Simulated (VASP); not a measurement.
A run of VASP 6.6.1 is set up as follows.

INCAR

```
PREC = Accurate
ENCUT = 520
EDIFF = 1E-6
ISMEAR = 0
SIGMA = 0.1
LREAL = False
LASPH = True
NELM = 150
ALGO = Normal
ISIF = 2
LWAVE = False
LCHARG = False
ISPIN = 2
MAGMOM = 2.57 0.32
LORBIT = 11
LMAXMIX = 4
GGA = PS
NBANDS = 18
ISYM = 0
```

The input KPOINTS:

```
Automatic mesh
0
Gamma
  12 12 17
```

Contents of POSCAR:

```
CoO
1.0
    2.9726300482      0.0000000000      0.0000000000
    0.0000000000      2.9726300482      0.0000000000
    1.4863150241      1.4863150241      2.0614583552
Co O
1 1
Direct
    0.0000000000      0.0000000000      0.0000000000
    0.5000000000      0.5000000000      0.0000000000
```

Potentials or basis: VASP PAW PBE potentials, release 64 (Co, O).

Launch:

```sh
$ cat potpaw_PBE.64/Co/POTCAR potpaw_PBE.64/O/POTCAR > POTCAR
$ mpirun -np 1 vasp_std > vasp.out
```

Question: Estimate the net moment.

Answer: 2.74 μB per cell.

Question: What does it give for the site moments?

Answer: Co +2.42; O +0.27 μB.

Stress tensor (GPa, compression positive):
```
-2.04 -0.02  0.01
-0.02 -2.04  0.01
 0.01  0.01 -1.26
```

Caveat: the PAW data sets were made with another functional, which shifts forces and pressure a little; a cell with one magnetic atom can't hold antiferromagnetic order, which such compounds often take.

Timing: the PBEsol single point behind this (2 atoms in its input) took 21 min (wall time) on one MPI rank of virtual AMD Turin. The host was shared, so the time is rough.
